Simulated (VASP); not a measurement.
# BaZrS3 (Pnma) in VASP: single point with r2SCAN

Aim: the single point of BaZrS3 with r2SCAN.

All numbers are computed with VASP 6.6.1; they aren't measurements. Logs are shortened: lines on timing, memory, paths and dates and some standing lists are left out, and cuts for length are marked.

**1. The cell of the first run**

Symmetry: Pnma, No. 62, orthorhombic system. The conventional cell has a = 7.130 Å, b = 10.030 Å, c = 7.036 Å, α = 90.00°, β = 90.00°, γ = 90.00°. Ba (site symmetry m) has 10 S at 3.17 to 3.97 Å and 2 Zr at 4.09 Å within 4.2 Å. Within 3.4 Å of Zr (site symmetry -1) lie 6 S at 2.55 to 2.56 Å. S (site symmetry m) has 2 Zr at 2.55 Å and 2 Ba at 3.17 to 3.23 Å within 3.4 Å. S (site symmetry 1) has 2 Zr at 2.55 to 2.56 Å and 1 Ba at 3.18 Å within 3.4 Å.

**2. Single point, r2SCAN**

POSCAR

```
BaZrS3
1.0
    7.1303091886      0.0000000000      0.0000000000
    0.0000000000     10.0297760402      0.0000000000
    0.0000000000      0.0000000000      7.0357836162
Ba Zr S
4 4 12
Direct
    0.0468708186      0.2500000000      0.0099048991
    0.4531291814      0.7500000000      0.5099048991
    0.5468708186      0.2500000000      0.4900951009
    0.9531291814      0.7500000000      0.9900951009
    0.0000000000      0.0000000000      0.5000000000
    0.5000000000      0.0000000000      0.0000000000
    0.5000000000      0.5000000000      0.0000000000
    0.0000000000      0.5000000000      0.5000000000
    0.9941874504      0.2500000000      0.5629070195
    0.5058125496      0.7500000000      0.0629070195
    0.4941874504      0.2500000000      0.9370929805
    0.0058125496      0.7500000000      0.4370929805
    0.2113102561      0.9671303266      0.7886375955
    0.2886897439      0.0328696734      0.2886375955
    0.7113102561      0.5328696734      0.7113624045
    0.7886897439      0.4671303266      0.2113624045
    0.7886897439      0.0328696734      0.2113624045
    0.7113102561      0.9671303266      0.7113624045
    0.2886897439      0.4671303266      0.2886375955
    0.2113102561      0.5328696734      0.7886375955
```

INCAR.step1

```
SYSTEM = BaZrS3
ALGO = Normal ; EDIFF = 1E-5
ENCUT = 550 ; GGA = PE
GGA_COMPAT = .False. ; ISMEAR = -1
KPAR = 4 ; LASPH = .True.
LCHARG = .False. ; LREAL = .False.
LWAVE = .True. ; NBANDS = 96
NELM = 120 ; PREC = Accurate
SIGMA = 0.02
```

INCAR.step2

```
SYSTEM = BaZrS3
ALGO = Normal ; EDIFF = 1E-6
ENCUT = 550 ; GGA_COMPAT = .False.
ISIF = 2 ; ISMEAR = -1
ISTART = 1 ; KPAR = 4
LASPH = .True. ; LCHARG = .True.
LMIXTAU = .True. ; LREAL = .False.
LVHAR = .True. ; LWAVE = .False.
METAGGA = R2SCAN ; NBANDS = 96
NELM = 120 ; PREC = Accurate
SIGMA = 0.02
```

KPOINTS

```
k-points
0
Gamma
  4 2 4
  0 0 0
```

Potentials or basis: VASP PAW PBE potentials, release 64 (Ba_sv, Zr_sv, S).

On the command line:

```sh
$ cat potpaw_PBE.64/Ba_sv/POTCAR potpaw_PBE.64/Zr_sv/POTCAR potpaw_PBE.64/S/POTCAR > POTCAR
$ cp INCAR.step1 INCAR
$ mpirun -np 4 vasp_std > vasp.out
$ cp INCAR.step2 INCAR
$ mpirun -np 4 vasp_std > vasp.out
```

OUTCAR:

```text
SYSTEM = BaZrS3
   EDIFF = 1E-6
   ENCUT = 550
   ISIF = 2
   ISMEAR = -1
   ISTART = 1
   LASPH = .True.
   LREAL = .False.
   METAGGA = R2SCAN
   NELM = 120
   PREC = Accurate

 ion  position               nearest neighbor table
   1  0.047  0.250  0.010-   9 3.17  16 3.18  17 3.18  11 3.23  14 3.40  19 3.40  13 3.44  20 3.44
                             6 4.09   7 4.09   5 4.28   8 4.28
   2  0.453  0.750  0.510-  10 3.17  15 3.18  18 3.18  12 3.23  13 3.40  20 3.40  19 3.44  14 3.44
                             5 4.09   8 4.09   7 4.28   6 4.28
   3  0.547  0.250  0.490-  11 3.17  14 3.18  19 3.18   9 3.23  17 3.40  16 3.40  18 3.44  15 3.44
                             5 4.09   8 4.09   7 4.28   6 4.28
   4  0.953  0.750  0.990-  12 3.17  13 3.18  20 3.18  10 3.23  18 3.40  15 3.40  16 3.44  17 3.44
                             6 4.09   7 4.09   5 4.28   8 4.28
   5  0.000  0.000  0.500-   9 2.55  12 2.55  13 2.55  17 2.55  14 2.56  18 2.56   2 4.09   3 4.09
                             1 4.28   4 4.28
   6  0.500  0.000  0.000-  10 2.55  11 2.55  14 2.55  18 2.55  17 2.56  13 2.56   1 4.09   4 4.09
                             3 4.28   2 4.28
   7  0.500  0.500  0.000-  10 2.55  11 2.55  15 2.55  19 2.55  16 2.56  20 2.56   1 4.09   4 4.09
                             3 4.28   2 4.28
   8  0.000  0.500  0.500-   9 2.55  12 2.55  16 2.55  20 2.55  19 2.56  15 2.56   2 4.09   3 4.09
                             1 4.28   4 4.28
   9  0.994  0.250  0.563-   5 2.55   8 2.55   1 3.17   3 3.23
  10  0.506  0.750  0.063-   6 2.55   7 2.55   2 3.17   4 3.23
  11  0.494  0.250  0.937-   6 2.55   7 2.55   3 3.17   1 3.23
  12  0.006  0.750  0.437-   5 2.55   8 2.55   4 3.17   2 3.23
  13  0.211  0.967  0.789-   5 2.55   6 2.56   4 3.18   2 3.40   1 3.44
  14  0.289  0.033  0.289-   6 2.55   5 2.56   3 3.18   1 3.40   2 3.44
  15  0.711  0.533  0.711-   7 2.55   8 2.56   2 3.18   4 3.40   3 3.44
  16  0.789  0.467  0.211-   8 2.55   7 2.56   1 3.18   3 3.40   4 3.44
  17  0.789  0.033  0.211-   5 2.55   6 2.56   1 3.18   3 3.40   4 3.44
  18  0.711  0.967  0.711-   6 2.55   5 2.56   2 3.18   4 3.40   3 3.44
  19  0.289  0.467  0.289-   7 2.55   8 2.56   3 3.18   1 3.40   2 3.44
  20  0.211  0.533  0.789-   8 2.55   7 2.56   4 3.18   2 3.40   1 3.44

  LATTYP: Found a simple orthorhombic cell.
 ALAT       =     7.0357836162
 B/A-ratio  =     1.0134349743
 C/A-ratio  =     1.4255378771

  Lattice vectors:

 A1 = (   0.0000000000,   0.0000000000,   7.0357836162)
 A2 = (   7.1303091886,   0.0000000000,   0.0000000000)
 A3 = (   0.0000000000,  10.0297760402,   0.0000000000)

Analysis of symmetry for initial positions (statically):
=====================================================================
 Subroutine PRICEL returns:
 Original cell was already a primitive cell.

 Routine SETGRP: Setting up the symmetry group for a
 simple orthorhombic supercell.

 Subroutine GETGRP returns: Found  8 space group operations
 (whereof  2 operations were pure point group operations)
 out of a pool of  8 trial point group operations.

The static configuration has the point symmetry S_2 .
 The point group associated with its full space group is D_2h.

Analysis of symmetry for dynamics (positions and initial velocities):
=====================================================================
 Subroutine PRICEL returns:
 Original cell was already a primitive cell.

 Routine SETGRP: Setting up the symmetry group for a
 simple orthorhombic supercell.

 Subroutine GETGRP returns: Found  8 space group operations
 (whereof  2 operations were pure point group operations)
 out of a pool of  8 trial point group operations.

The dynamic configuration has the point symmetry S_2 .
 The point group associated with its full space group is D_2h.

 Subroutine INISYM returns: Found  8 space group operations
 (whereof  2 operations are pure point group operations),
 and found     1 'primitive' translations

----------------------------------------------------------------------------------------

                                     Primitive cell

  volume of cell :     503.1669

  direct lattice vectors                    reciprocal lattice vectors
     7.130309189  0.000000000  0.000000000     0.140246373  0.000000000  0.000000000
     0.000000000 10.029776040  0.000000000     0.000000000  0.099703124  0.000000000
     0.000000000  0.000000000  7.035783616     0.000000000  0.000000000  0.142130579

  length of vectors
     7.130309189 10.029776040  7.035783616     0.140246373  0.099703124  0.142130579

[... 49 lines left out ...]
Automatic generation of k-mesh.
 Grid dimensions read from file:
 generate k-points for:    4    2    4

 Generating k-lattice:

  Cartesian coordinates                     Fractional coordinates (reciprocal lattice)
     0.035061593  0.000000000  0.000000000     0.250000000  0.000000000  0.000000000
     0.000000000  0.049851562  0.000000000     0.000000000  0.500000000  0.000000000
     0.000000000  0.000000000  0.035532645     0.000000000  0.000000000  0.250000000

  Length of vectors
     0.035061593  0.049851562  0.035532645

  Shift w.r.t. Gamma in fractional coordinates (k-lattice)
     0.000000000  0.000000000  0.000000000

 Subroutine IBZKPT returns following result:
 ===========================================

 Found     18 irreducible k-points:

 Following reciprocal coordinates:
            Coordinates               Weight
  0.000000  0.000000  0.000000      1.000000
  0.250000  0.000000  0.000000      2.000000
  0.500000  0.000000  0.000000      1.000000
  0.000000  0.500000  0.000000      1.000000
  0.250000  0.500000  0.000000      2.000000
  0.500000  0.500000  0.000000      1.000000
[... 10 lines left out ...]
  0.250000  0.500000  0.500000      2.000000
  0.500000  0.500000  0.500000      1.000000
   k-points           NKPTS =     18   k-points in BZ     NKDIM =     18   number of bands    NBANDS=     96
   number of dos      NEDOS =    301   number of ions     NIONS =     20
   total plane-waves  NPLWV = 241920
   dimension x,y,z NGX =    56 NGY =   80 NGZ =   54
   dimension x,y,z NGXF=   112 NGYF=  160 NGZF=  108
   ions per type =               4   4  12
   NGX,Y,Z   is equivalent  to a cutoff of  13.06, 13.26, 12.76 a.u.
   NGXF,Y,Z  is equivalent  to a cutoff of  26.11, 26.52, 25.52 a.u.
 SYSTEM =  BaZrS3
   PREC   = accura    normal or accurate (medium, high low for compatibility)
   ISTART =      1    job   : 0-new  1-cont  2-samecut
   ICHARG =      0    charge: 1-file 2-atom 10-const
   ISPIN  =      1    spin polarized calculation?
   LNONCOLLINEAR =      F non collinear calculations
   LSORBIT =      F    spin-orbit coupling
   LASPH  =      T    aspherical Exc in radial PAW
   ENCUT  =  550.0 eV  40.42 Ry    6.36 a.u.  13.63 19.18 13.45*2*pi/ulx,y,z
   NELM   =    120;   NELMIN=  2; NELMDL=  0     # of ELM steps
   EDIFF  = 0.1E-05   stopping-criterion for ELM
   LREAL  =      F    real-space projection
   EDIFFG = 0.1E-04   stopping-criterion for IOM
   NSW    =      0    number of steps for IOM
   IBRION =     -1    ionic relax: 0-MD 1-quasi-New 2-CG
   NFREE  =      0    steps in history (QN), initial steepest desc. (CG)
   ISIF   =      2    stress and relaxation
   ISYM   =      2    0-nonsym 1-usesym 2-fastsym
   POTIM  = 0.5000    time-step for ionic-motion
   TEBEG  =    0.0;   TEEND  =   0.0 temperature during run
   PSTRESS=    0.0 pullay stress
   NELECT =     160.0000    total number of electrons
   NUPDOWN=      -1.0000    fix difference up-down
   EMIN   =  10.00;   EMAX   =-10.00  energy-range for DOS
   EFERMI =   0.00;   METHOD = LEGACY
   ISMEAR =    -1;   SIGMA  =   0.02  broadening in eV -4-tet -1-fermi 0-gaus
   EFERMI_NEDOS =   21; number of points for ismear=-14 and -15
   IALGO  =     38    algorithm
   IMIX   =      4    mixing-type and parameters
     AMIX     =   0.40;   BMIX     =  1.00
     AMIX_MAG =   1.60;   BMIX_MAG =  1.00
  volume/ion in A,a.u.               =      25.16       169.78
  Fermi-wavevector in a.u.,A,eV,Ry     =   1.117405  2.111590 16.988167  1.248595
  Thomas-Fermi vector in A             =   2.254028
   LORBIT       =      0    0 simple, 1 ext, 2 COOP (PROOUT), +10 PAW based schemes
   METAGGA = R2SCAN    functional components
   LHFCALC =     F    Hartree Fock is set to
   AEXX    =    0.0000 exact exchange contribution
   IVDW    =     0    specifies the selected vdW correction
   LEPSILON=     F    determine dielectric tensor
   LRPA    =     F    only Hartree local field effects (RPA)
 non-spin polarized calculation
  energy-cutoff  :      550.00
  volume of cell :      503.17
 maximum number of plane-waves:     14771
 NGX is ok and might be reduce to    56
   NGX = 27   NGY = 39   NGZ = 27

 number of electron     160.0000008 magnetization

 Free energy of the ion-electron system (eV)
  ---------------------------------------------------
  ext. energy  EPLUGINS =         0.00000000
  ---------------------------------------------------
  free energy    TOTEN  =      -335.25486760 eV

  energy without entropy =     -335.25486760  energy(sigma->0) =     -335.25486760

 E-fermi :   4.0639     XC(G=0):  -9.9597

 val. band max:        3.4685834001   @ k =   0.0000   0.0000   0.0000
 cond. band min:       4.8256257107   @ k =   0.0000   0.0000   0.0000
 fundamental gap:      1.3570423106
 Fermi energy:         4.0638995626

 k-point     1 :       0.0000    0.0000    0.0000
  band No.  band energies     occupation
      1     -47.1159      2.00000
      2     -47.1157      2.00000
      3     -47.1154      2.00000
      4     -47.1152      2.00000
      5     -24.4501      2.00000
      6     -24.4482      2.00000
[... 1699 lines left out ...]
     91       6.9494      0.00000
     92       6.9494      0.00000
 [bands above 92 left out]

------------------------ aborting loop because EDIFF is reached ----------------------------------------

  FORCE on cell =-STRESS in cart. coord.  units (eV):
  Direction    XX          YY          ZZ          XY          YZ          ZX
  --------------------------------------------------------------------------------------
  -------------------------------------------------------------------------------------
  Total        0.9568744      1.0590015      1.0489795      0.0000000      0.0000000     -0.0000000
  in kB        3.0468666      3.3720585      3.3401466      0.0000000      0.0000000     -0.0000000
  external PRESSURE =       3.2530239 kB  Pullay stress =       0.0000000 kB

 VOLUME and BASIS-vectors are now :
 -----------------------------------------------------------------------------
  energy-cutoff  :      550.00
  volume of cell :      503.17
      direct lattice vectors                 reciprocal lattice vectors
     7.130309189  0.000000000  0.000000000     0.140246373  0.000000000  0.000000000
     0.000000000 10.029776040  0.000000000     0.000000000  0.099703124  0.000000000
     0.000000000  0.000000000  7.035783616     0.000000000  0.000000000  0.142130579

 POSITION                                       TOTAL-FORCE (eV/Angst)
 -----------------------------------------------------------------------------------
      0.33420      2.50744      0.06969        -0.012410      0.000000      0.003321
      3.23095      7.52233      3.58758         0.012410      0.000000      0.003321
      3.89936      2.50744      3.44820        -0.012410      0.000000     -0.003321
      6.79611      7.52233      6.96609         0.012410      0.000000     -0.003321
      0.00000      0.00000      3.51789         0.000000      0.000000      0.000000
      3.56515      0.00000      0.00000         0.000000      0.000000      0.000000
[... 12 lines left out ...]
      2.05845      4.68521      2.03079        -0.019922      0.022103     -0.010824
      1.50671      5.34456      5.54868         0.019922     -0.022103     -0.010824
 -----------------------------------------------------------------------------------
    total drift:                               -0.000000     -0.000000      0.000000

  FREE ENERGIE OF THE ION-ELECTRON SYSTEM (eV)
  ---------------------------------------------------
  free  energy   TOTEN  =      -335.2548675964 eV

  energy  without entropy=     -335.2548675964  energy(sigma->0) =     -335.25486760
```

It took 18 min on 4 MPI ranks of Intel Xeon 6975P-C (Granite Rapids), shared host; peak memory 1.1 GiB.

What came out:

```yaml
Free_energy: -335.2549 eV
Pressure: 0.3 GPa
Largest_force: 0.035 eV/Å
Band_gap_on_the_k_mesh: 1.36 eV, direct
```

Forces in eV/Å, atoms in the order of the input:
```
Ba  -0.012  0.000  0.003
Ba   0.012  0.000  0.003
Ba  -0.012  0.000 -0.003
Ba   0.012  0.000 -0.003
Zr   0.000  0.000  0.000
Zr   0.000  0.000  0.000
Zr   0.000  0.000  0.000
Zr   0.000  0.000  0.000
S    0.024  0.000 -0.025
S   -0.024  0.000 -0.025
S    0.024  0.000  0.025
S   -0.024  0.000  0.025
S    0.020  0.022 -0.011
S   -0.020 -0.022 -0.011
S    0.020 -0.022  0.011
S   -0.020  0.022  0.011
S   -0.020 -0.022  0.011
S    0.020  0.022  0.011
S   -0.020  0.022 -0.011
S    0.020 -0.022 -0.011
```

Levels at points of the mesh, in eV from the valence-band top:
| k point | band 76 | band 77 | band 78 | band 79 | band 80 | band 81 | band 82 | band 83 | band 84 | band 85 |
| --- | --- | --- | --- | --- | --- | --- | --- | --- | --- | --- |
| (0.00, 0.00, 0.00) | -0.18 | -0.10 | -0.05 | -0.03 | 0.00 | 1.36 | 1.43 | 1.50 | 1.63 | 2.82 |
| (0.50, 0.00, 0.00) | -0.55 | -0.49 | -0.49 | -0.20 | -0.20 | 2.37 | 2.37 | 2.51 | 2.51 | 2.83 |
| (0.00, 0.50, 0.00) | -0.28 | -0.26 | -0.26 | -0.17 | -0.17 | 1.53 | 1.53 | 2.38 | 2.38 | 2.49 |
| (0.50, 0.50, 0.00) | -0.58 | -0.31 | -0.31 | -0.31 | -0.31 | 2.78 | 2.78 | 2.78 | 2.78 | 2.87 |
| (0.00, 0.00, 0.50) | -0.53 | -0.44 | -0.44 | -0.26 | -0.26 | 2.42 | 2.42 | 2.51 | 2.51 | 2.72 |
| (0.50, 0.00, 0.50) | -0.43 | -0.37 | -0.37 | -0.01 | -0.01 | 1.48 | 1.48 | 2.79 | 2.79 | 2.90 |
| (0.00, 0.50, 0.50) | -0.41 | -0.35 | -0.35 | -0.27 | -0.27 | 2.72 | 2.72 | 2.74 | 2.74 | 2.77 |
| (0.50, 0.50, 0.50) | -0.92 | -0.33 | -0.33 | -0.33 | -0.33 | 2.50 | 2.50 | 2.50 | 2.50 | 2.95 |

Caveat: the PAW data sets were made with another functional, which shifts forces and pressure a little; spin-orbit coupling is left out, which moves the levels of the heavy elements. r2SCAN opens gaps a little over a GGA but as a rule still falls short of measured ones.
